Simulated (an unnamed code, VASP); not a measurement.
Two plane-wave programs on FePt2

```xyz
6
Lattice="3.5571 0.0000 0.0000 -1.7786 3.0806 0.0000 0.0000 0.0000 7.9454" Properties=species:S:1:pos:R:3 pbc="T T T"
Fe    0.0000    2.0537    2.6485
Fe    0.0000    2.0537    5.2969
Pt    0.0000    2.0537    0.0000
Pt    1.7786    1.0269    1.3242
Pt    1.7786    1.0269    3.9727
Pt    1.7786    1.0269    6.6212
```

Alike in both runs: task single point; functional PBE; k mesh 6 × 6 × 2; occupations gaussian, width 0.1 eV; collinear spin.

|  | VASP | unnamed code |
| --- | --- | --- |
| version | VASP 6.6.1 | unnamed code |
| potentials or method | VASP PAW PBE potentials, release 64 (Fe, Pt) | scalar-relativistic, plane waves, PAW |
| plane-wave cutoff (eV) | 520 | 420 |
| valence electrons in the cell | 56 | 104 |

VASP gave:

* gap on the k mesh at the Fermi level (eV): none
* rms of the force components (eV/Å): 1.195
* net moment per atom (μB): 1.09
* size of the moment on the site where the two differ most (μB): 0.42

Q: What did the unnamed code give for the same quantities?

A: gap on the k mesh at the Fermi level (eV): none; rms of the force components (eV/Å): 1.211; net moment per atom (μB): 1.10; size of the moment on the site where the two differ most (μB): 0.46.

Site moments also hang on the region over which each program counts them. Atom by atom the forces differ by 0.018 eV/Å (rms over components). A gap of «none» marks a metal or a gap that the smearing closes. VASP's potentials hold 56 valence electrons a cell and the unnamed code's 104, so a difference there can come from the potentials and not from the codes.

The k mesh is coarse, so the values compare programs but aren't converged. Spin-orbit coupling is off throughout.

How long it took:

|  | VASP | unnamed code |
| --- | --- | --- |
| wall time | not given | 5.8 s |
| run on | 1 core | 4 threads |
| processor | AMD EPYC 9R45 (Zen 5) | Intel Xeon 6975P-C (Granite Rapids) |
| launch command | `mpirun -np 1 vasp_std > vasp.out` | `dft run input.yaml --threads 4 --pin off --max-ram 8192MiB --backend cpu --events-out ev --progress --plain --runs-dir out` |

Each time is that of a single run on a host shared with other jobs, which can slow it. A run may also have computed things that aren't shown. The unnamed code was a development build.
